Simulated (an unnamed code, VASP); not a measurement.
One calculation of SnS2, two programs

Contents of INCAR:

```
SYSTEM = SnS2
PREC = Accurate ; ENCUT = 400
EDIFF = 1E-6 ; ISMEAR = 0
SIGMA = 0.02 ; LREAL = .FALSE.
LASPH = .TRUE. ; NELM = 120
ALGO = Normal ; ISIF = 2
LWAVE = .FALSE. ; LCHARG = .FALSE.
LDIPOL = .TRUE. ; IDIPOL = 3
DIPOL = 0.5 0.5 0.500 ; GGA = PE
IVDW = 12 ; NBANDS = 20
GGA_COMPAT = .FALSE. ; NELMDL = -8
```

Contents of KPOINTS:

```
regular mesh
0
G
  9 9 1
  0 0 0
```

POSCAR

```
SnS2
1.0
    3.6650000000      0.0000000000      0.0000000000
   -1.8325000000      3.1739831049      0.0000000000
    0.0000000000      0.0000000000     31.9155374534
S Sn
2 1
Direct
    0.0000000000      0.0000000000      0.4547229373
    0.6666666667      0.3333333333      0.5453057766
    0.3333333333      0.6666666667      0.5000146952
```

Input for the unnamed code:

```yaml
crystal:
  lattice:
    - [3.665, 0.0, 0.0]
    - [-1.8325, 3.1739831049, 0.0]
    - [0.0, 0.0, 31.9155374534]
  atoms:
    - { symbol: S, position: [0.0, 0.0, 0.4547229373] }
    - { symbol: Sn, position: [0.3333333333, 0.6666666667, 0.5000146952] }
    - { symbol: S, position: [0.6666666667, 0.3333333333, 0.5453057766] }
  periodic: [true, true, false]
basis:
  ecutwfc: 420
kpoints:
  mp_grid: { grid: [9, 9, 1] }
hamiltonian:
  xc: pbe
  dispersion: d3bj
scf:
  occupations: { method: gaussian, width: 0.02 }
output:
  forces: true
  stress: true
  eigenvalues: true
```

Alike in both runs: task single point; functional PBE; dispersion D3(BJ); k mesh 9 × 9 × 1; occupations gaussian, width 0.02 eV; no spin polarisation.

|  | VASP | unnamed code |
| --- | --- | --- |
| version | VASP 6.6.1 | unnamed code |
| potentials or method | VASP PAW PBE potentials, release 64 (S, Sn_d), cutoff 400 eV | scalar-relativistic, plane waves, PAW |
| valence electrons in the cell | 26 | 26 |

|  | VASP | unnamed code | unnamed code less VASP |
| --- | --- | --- | --- |
| gap on the k mesh at the Fermi level (eV) | 1.77 | 1.77 | +0.002 |
| least direct gap on the mesh (eV) | 1.97 | 1.97 | +0.001 |
| rms of the force components (eV/Å) | 0.198 | 0.200 | +0.0018 |

The unnamed code's warnings: structure snapped to symmetry.

Cost of the runs:

|  | unnamed code | VASP |
| --- | --- | --- |
| wall time | 4.5 s | not given |
| run on | 1 thread | 1 core |
| processor | Intel Xeon Platinum 8488C (Sapphire Rapids) | Intel Xeon 6975P-C (Granite Rapids) |
| launch command | `dft run input.yaml --threads 1 --pin off --max-ram 3072MiB --backend cpu --events-out ev --progress --plain --runs-dir out` | `mpirun -np 1 vasp_std > vasp.out` |

Each run was timed once on a host shared with other jobs, which can slow it. A run may also have computed things that aren't shown. The unnamed code was a development build. These times show the scale of the cost.
